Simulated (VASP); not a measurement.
# NiO (Fm-3m) in VASP: relaxation of cell and atoms with PBEsol+U

Aim: the relaxation of cell and atoms of NiO with PBEsol+U.

Program: VASP 6.6.1. These are calculated values, not measurements. Logs are shortened: lines on timing, memory, paths and dates and some standing lists are left out, and cuts for length are marked.

## 1. The cell of the first run

Symmetry: Fm-3m, No. 225, cubic system. The conventional cell has a = 4.240 Å, b = 4.240 Å, c = 4.240 Å, α = 90.00°, β = 90.00°, γ = 90.00°. Ni (site symmetry m-3m) has 6 O at 2.12 Å within 2.8 Å. Within 2.8 Å of O (site symmetry m-3m) lie 6 Ni at 2.12 Å.

## 2. Relaxation of cell and atoms, PBEsol+U, collinear spin, ferromagnetic start

The input, INCAR:

```
PREC = Accurate
ENCUT = 600
EDIFF = 1E-7
ISMEAR = 0
SIGMA = 0.0475
LREAL = F
LASPH = T
NELM = 200
ALGO = Normal
ISIF = 3
LWAVE = F
LCHARG = F
ISPIN = 2
MAGMOM = -1.4 -1.4 0 0
LORBIT = 11
LMAXMIX = 4
LDAU = T
LDAUTYPE = 2
LDAUL = 2 -1
LDAUU = 6 0
LDAUJ = 0 0
LDAUPRINT = 1
GGA = PS
IBRION = 2
NSW = 60
EDIFFG = -0.01
GGA_COMPAT = F
NELMIN = 4
```

The input, KPOINTS:

```
Automatic mesh
0
Gamma
  7 7 7
```

The input, POSCAR:

```
NiO
1.0
    4.2398020000      2.1199010000      2.1199010000
    2.1199010000      4.2398020000      2.1199010000
    2.1199010000      2.1199010000      4.2398020000
Ni O
2 2
Direct
    0.0000000000      0.0000000000      0.0000000000
    0.5000000000      0.5000000000      0.5000000000
    0.2500000000      0.2500000000      0.2500000000
    0.7500000000      0.7500000000      0.7500000000
```

Potentials or basis: VASP PAW PBE potentials, release 64 (Ni, O).

Run with:

```sh
cat potpaw_PBE.64/Ni/POTCAR potpaw_PBE.64/O/POTCAR > POTCAR
mpirun -np 1 vasp_std > vasp.out
```

OUTCAR:

```text
PREC = Accurate
   ENCUT = 600
   EDIFF = 1E-7
   ISMEAR = 0
   LREAL = F
   LASPH = T
   NELM = 200
   ISIF = 3
   ISPIN = 2
   LORBIT = 11
   GGA = PS
   IBRION = 2
   NSW = 60
   EDIFFG = -0.01
   NELMIN = 4

 ion  position               nearest neighbor table
   1  0.000  0.000  0.000-   4 2.12   4 2.12   4 2.12   3 2.12   3 2.12   3 2.12   2 3.00   2 3.00
                             2 3.00   2 3.00   2 3.00   2 3.00
   2  0.500  0.500  0.500-   3 2.12   3 2.12   3 2.12   4 2.12   4 2.12   4 2.12   1 3.00   1 3.00
                             1 3.00   1 3.00   1 3.00   1 3.00
   3  0.250  0.250  0.250-   1 2.12   1 2.12   1 2.12   2 2.12   2 2.12   2 2.12
   4  0.750  0.750  0.750-   2 2.12   2 2.12   2 2.12   1 2.12   1 2.12   1 2.12

  LATTYP: Found a trigonal (rhomboedric) cell.
 ALAT       =     5.1926757552
 COS(alpha) =     0.8333333333

  Lattice vectors:

 A1 = (   4.2398020000,   2.1199010000,   2.1199010000)
 A2 = (   2.1199010000,   4.2398020000,   2.1199010000)
 A3 = (   2.1199010000,   2.1199010000,   4.2398020000)

Analysis of symmetry for initial positions (statically):
=====================================================================
 Subroutine PRICEL returns following result:

  LATTYP: Found a face centered cubic cell.
 ALAT       =     4.2398020000
[... 12 lines left out ...]
 Subroutine GETGRP returns: Found 12 space group operations
 (whereof 12 operations were pure point group operations)
 out of a pool of 12 trial point group operations.

The static configuration has the point symmetry D_3d.

Analysis of symmetry for dynamics (positions and initial velocities):
=====================================================================
 Subroutine PRICEL returns following result:

  LATTYP: Found a face centered cubic cell.
 ALAT       =     4.2398020000
[... 12 lines left out ...]
 Subroutine GETGRP returns: Found 12 space group operations
 (whereof 12 operations were pure point group operations)
 out of a pool of 12 trial point group operations.

The dynamic configuration has the point symmetry D_3d.

Analysis of structural, dynamic, and magnetic symmetry:
=====================================================================
 Subroutine PRICEL returns following result:

  LATTYP: Found a face centered cubic cell.
 ALAT       =     4.2398020000
[... 12 lines left out ...]
 Subroutine GETGRP returns: Found 12 space group operations
 (whereof 12 operations were pure point group operations)
 out of a pool of 12 trial point group operations.

The overall configuration has the point symmetry D_3d.

 Subroutine INISYM returns: Found 12 space group operations
 (whereof 12 operations are pure point group operations),
 and found     2 'primitive' translations

----------------------------------------------------------------------------------------

                                     Primitive cell

  volume of cell :      19.0536

  direct lattice vectors                    reciprocal lattice vectors
     0.000000000 -2.119901000  2.119901000     0.235860071 -0.235860071  0.235860071
    -2.119901000 -0.000000000  2.119901000    -0.235860071  0.235860071  0.235860071
    -2.119901000 -2.119901000  0.000000000    -0.235860071 -0.235860071 -0.235860071

  length of vectors
[... 128 lines left out ...]
 number of electron      31.9999993 magnetization      -3.9999999

 Free energy of the ion-electron system (eV)
  ---------------------------------------------------
  ext. energy  EPLUGINS =         0.00000000
  ---------------------------------------------------
  free energy    TOTEN  =       -21.90221274 eV

  energy without entropy =      -21.90221274  energy(sigma->0) =      -21.90221274

------------------------ aborting loop because EDIFF is reached ----------------------------------------

  FORCE on cell =-STRESS in cart. coord.  units (eV):
  Direction    XX          YY          ZZ          XY          YZ          ZX
  --------------------------------------------------------------------------------------
  -------------------------------------------------------------------------------------
  Total       -3.4660224     -3.4660224     -3.4660224     -0.0004632     -0.0004632     -0.0004632
  in kB     -145.7253876   -145.7253876   -145.7253876     -0.0194760     -0.0194760     -0.0194760
  external PRESSURE =    -145.7253876 kB  Pullay stress =       0.0000000 kB
[... 57 lines left out ...]
  FREE ENERGIE OF THE ION-ELECTRON SYSTEM (eV)
  ---------------------------------------------------
  free  energy   TOTEN  =       -22.0084803885 eV

  energy  without entropy=      -22.0084803885  energy(sigma->0) =      -22.00848039

atom =   1  type =  1  l = 2

 onsite density matrix

spin component  1

  0.9825 -0.0000 -0.0000 -0.0000 -0.0000
 -0.0000  0.9825  0.0000 -0.0000 -0.0000
 -0.0000  0.0000  0.1567  0.0000 -0.0000
 -0.0000 -0.0000  0.0000  0.9825  0.0000
 -0.0000 -0.0000 -0.0000  0.0000  0.1567

spin component  2

  0.9843 -0.0000  0.0000 -0.0000  0.0000
 -0.0000  0.9843 -0.0000 -0.0000  0.0000
  0.0000 -0.0000  1.0447 -0.0000 -0.0000
 -0.0000 -0.0000 -0.0000  0.9843 -0.0000
  0.0000  0.0000 -0.0000 -0.0000  1.0447

 occupancies and eigenvectors

  o =  0.1567  v =  0.0000  0.0000  0.0380 -0.0000  0.9993  0.0000  0.0000  0.0000  0.0000  0.0000      0.0000  0.0000  0.0000  0.0000  0.0000  0.0000  0.0000  0.0000  0.0000  0.0000
  o =  0.1567  v =  0.0000 -0.0000  0.9993 -0.0000 -0.0380  0.0000  0.0000  0.0000  0.0000  0.0000      0.0000  0.0000  0.0000  0.0000  0.0000  0.0000  0.0000  0.0000  0.0000  0.0000
  o =  0.9825  v =  0.5774  0.5774  0.0000  0.5774  0.0000  0.0000  0.0000  0.0000  0.0000  0.0000      0.0000  0.0000  0.0000  0.0000  0.0000  0.0000  0.0000  0.0000  0.0000  0.0000
  o =  0.9825  v = -0.0562 -0.6773  0.0000  0.7335  0.0000  0.0000  0.0000  0.0000  0.0000  0.0000      0.0000  0.0000  0.0000  0.0000  0.0000  0.0000  0.0000  0.0000  0.0000  0.0000
  o =  0.9825  v =  0.8146 -0.4559 -0.0000 -0.3586  0.0000  0.0000  0.0000  0.0000  0.0000  0.0000      0.0000  0.0000  0.0000  0.0000  0.0000  0.0000  0.0000  0.0000  0.0000  0.0000
  o =  0.9843  v =  0.0000  0.0000  0.0000  0.0000  0.0000  0.5774  0.5774 -0.0000  0.5774  0.0000      0.0000  0.0000  0.0000  0.0000  0.0000  0.0000  0.0000  0.0000  0.0000  0.0000
  o =  0.9843  v =  0.0000  0.0000  0.0000  0.0000  0.0000  0.7077 -0.0011 -0.0000 -0.7066 -0.0000      0.0000  0.0000  0.0000  0.0000  0.0000  0.0000  0.0000  0.0000  0.0000  0.0000
  o =  0.9843  v =  0.0000  0.0000  0.0000  0.0000  0.0000  0.4073 -0.8165 -0.0000  0.4092  0.0000      0.0000  0.0000  0.0000  0.0000  0.0000  0.0000  0.0000  0.0000  0.0000  0.0000
  o =  1.0447  v =  0.0000  0.0000  0.0000  0.0000  0.0000 -0.0000  0.0000 -1.0000  0.0000 -0.0000      0.0000  0.0000  0.0000  0.0000  0.0000  0.0000  0.0000  0.0000  0.0000  0.0000
  o =  1.0447  v =  0.0000  0.0000  0.0000  0.0000  0.0000  0.0000  0.0000 -0.0000 -0.0000  1.0000      0.0000  0.0000  0.0000  0.0000  0.0000  0.0000  0.0000  0.0000  0.0000  0.0000

atom =   2  type =  1  l = 2

 onsite density matrix

spin component  1

  0.9825 -0.0000 -0.0000 -0.0000  0.0000
 -0.0000  0.9825  0.0000 -0.0000 -0.0000
 -0.0000  0.0000  0.1567  0.0000 -0.0000
 -0.0000 -0.0000  0.0000  0.9825  0.0000
  0.0000 -0.0000 -0.0000  0.0000  0.1567

spin component  2

  0.9843 -0.0000  0.0000 -0.0000 -0.0000
 -0.0000  0.9843 -0.0000 -0.0000  0.0000
  0.0000 -0.0000  1.0447 -0.0000 -0.0000
 -0.0000 -0.0000 -0.0000  0.9843 -0.0000
 -0.0000  0.0000 -0.0000 -0.0000  1.0447

 occupancies and eigenvectors

  o =  0.1567  v = -0.0000 -0.0000 -0.1536  0.0000 -0.9881  0.0000  0.0000  0.0000  0.0000  0.0000      0.0000  0.0000  0.0000  0.0000  0.0000  0.0000  0.0000  0.0000  0.0000  0.0000
  o =  0.1567  v = -0.0000  0.0000 -0.9881  0.0000  0.1536  0.0000  0.0000  0.0000  0.0000  0.0000      0.0000  0.0000  0.0000  0.0000  0.0000  0.0000  0.0000  0.0000  0.0000  0.0000
  o =  0.9825  v =  0.5774  0.5774  0.0000  0.5774 -0.0000  0.0000  0.0000  0.0000  0.0000  0.0000      0.0000  0.0000  0.0000  0.0000  0.0000  0.0000  0.0000  0.0000  0.0000  0.0000
  o =  0.9825  v = -0.0630  0.7365  0.0000 -0.6735 -0.0000  0.0000  0.0000  0.0000  0.0000  0.0000      0.0000  0.0000  0.0000  0.0000  0.0000  0.0000  0.0000  0.0000  0.0000  0.0000
  o =  0.9825  v =  0.8141 -0.3525 -0.0000 -0.4616 -0.0000  0.0000  0.0000  0.0000  0.0000  0.0000      0.0000  0.0000  0.0000  0.0000  0.0000  0.0000  0.0000  0.0000  0.0000  0.0000
  o =  0.9843  v =  0.0000  0.0000  0.0000  0.0000  0.0000  0.5774  0.5774 -0.0000  0.5774  0.0000      0.0000  0.0000  0.0000  0.0000  0.0000  0.0000  0.0000  0.0000  0.0000  0.0000
  o =  0.9843  v =  0.0000  0.0000  0.0000  0.0000  0.0000  0.8165 -0.4079 -0.0000 -0.4086 -0.0000      0.0000  0.0000  0.0000  0.0000  0.0000  0.0000  0.0000  0.0000  0.0000  0.0000
  o =  0.9843  v =  0.0000  0.0000  0.0000  0.0000  0.0000  0.0004 -0.7073 -0.0000  0.7069  0.0000      0.0000  0.0000  0.0000  0.0000  0.0000  0.0000  0.0000  0.0000  0.0000  0.0000
  o =  1.0447  v =  0.0000  0.0000  0.0000  0.0000  0.0000  0.0000 -0.0000  0.9959 -0.0000  0.0899      0.0000  0.0000  0.0000  0.0000  0.0000  0.0000  0.0000  0.0000  0.0000  0.0000
  o =  1.0447  v =  0.0000  0.0000  0.0000  0.0000  0.0000 -0.0000  0.0000 -0.0899 -0.0000  0.9959      0.0000  0.0000  0.0000  0.0000  0.0000  0.0000  0.0000  0.0000  0.0000  0.0000

--------------------------------------- Ionic step        3  -------------------------------------------

 number of electron      32.0000007 magnetization      -3.9999999

 Free energy of the ion-electron system (eV)
  ---------------------------------------------------
  ext. energy  EPLUGINS =         0.00000000
  ---------------------------------------------------
  free energy    TOTEN  =       -22.05329128 eV

  energy without entropy =      -22.05329128  energy(sigma->0) =      -22.05329128

 E-fermi :   7.5035     XC(G=0): -13.1415

 val. band max:        7.2582718211   @ k =   0.0000   0.0000   0.0000
 cond. band min:       9.3569013365   @ k =   0.0000   0.0000   0.0000
 fundamental gap:      2.0986295155
 Fermi energy:         7.5035029766

 spin component 1

 k-point     1 :       0.0000    0.0000    0.0000
  band No.  band energies     occupation
      1     -11.6884      1.00000
      2     -10.0684      1.00000
      3      -0.4218      1.00000
      4       3.1221      1.00000
      5       3.1224      1.00000
      6       3.3534      1.00000
[... 1178 lines left out ...]
  FREE ENERGIE OF THE ION-ELECTRON SYSTEM (eV)
  ---------------------------------------------------
  free  energy   TOTEN  =       -22.0532912805 eV

  energy  without entropy=      -22.0532912805  energy(sigma->0) =      -22.05329128

 reached required accuracy - stopping structural energy minimisation

 total charge

# of ion       s       p       d       tot
------------------------------------------
    1        0.361   0.463   8.272   9.096
    2        0.361   0.463   8.272   9.096
    3        1.537   3.482   0.000   5.019
    4        1.537   3.482   0.000   5.019
--------------------------------------------------
tot          3.796   7.891  16.545  28.231

 magnetization (x)

# of ion       s       p       d       tot
------------------------------------------
    1       -0.011  -0.014  -1.778  -1.803
    2       -0.011  -0.014  -1.778  -1.803
    3       -0.020  -0.172   0.000  -0.192
    4       -0.020  -0.172   0.000  -0.192
--------------------------------------------------
tot         -0.062  -0.372  -3.556  -3.990
```

It took 12 min on 1 thread of Oxide Virtual Turin-like, shared host; peak memory 0.32 GiB.

Results:

- Free energy: -22.0533 eV
- Relaxed volume: 8.76 Å³/atom
- Relaxed cell: a = 5.049 Å, b = 5.049 Å, c = 5.049 Å, α = 33.56°, β = 33.56°, γ = 33.56°
- Space group after relaxing (to 0.1 Å): Fm-3m (No. 225)
- Energy gained by relaxing: 37.8 meV/atom
- Ionic steps: 3
- Pressure after relaxing: 0.0 GPa
- Band gap on the k mesh: 2.10 eV
- Net moment: -4.00 μB per cell
- Site moments: Ni -1.80; O -0.19 μB
- Valence electrons inside the program's atomic spheres: Ni 9.10; O 5.02

Step by step:
```
step  energy change (eV)  largest force (eV/Å)  pressure (GPa)  volume (Å³)
   1              0.0000                0.0000          -14.57        38.11
   2             -0.1063                0.0000            9.95        33.53
   3             -0.1511                0.0000           -0.01        35.03
```

Final structure:
```
Ni O
1.0
     4.12240    2.06119    2.06119
     2.06119    4.12240    2.06119
     2.06119    2.06119    4.12240
Ni O
2 2
Direct
  0.00000 0.00000 0.00000
  0.50000 0.50000 0.50000
  0.25000 0.25000 0.25000
  0.75000 0.75000 0.75000
```

Levels at points of the mesh, in eV from the valence-band top:
Spin up:
```tsv
k point	band 11	band 12	band 13	band 14	band 15	band 16	band 17	band 18
(0.00, 0.00, 0.00)	-2.04	-1.28	-1.28	-1.28	2.10	2.10	3.21	4.70
```
Spin down:
```csv
k point,band 14,band 15,band 16,band 17,band 18,band 19,band 20,band 21
"(0.00, 0.00, 0.00)",-1.68,-1.68,-1.68,0.00,0.00,2.85,6.64,11.39
```

Eigenvalues of the final occupation matrices:
```tsv
site	spin	trace	eigenvalues
site 1 d	1	3.26	0.16 0.16 0.98 0.98 0.98
site 1 d	2	5.04	0.98 0.98 0.98 1.04 1.04
site 2 d	1	3.26	0.16 0.16 0.98 0.98 0.98
site 2 d	2	5.04	0.98 0.98 0.98 1.04 1.04
```

Caveat: the PAW data sets were made with another functional, which shifts forces and pressure a little; an odd mesh through Γ misses points on the zone boundary, where band edges can lie. The state reached can hang on the start; a lower one may exist.
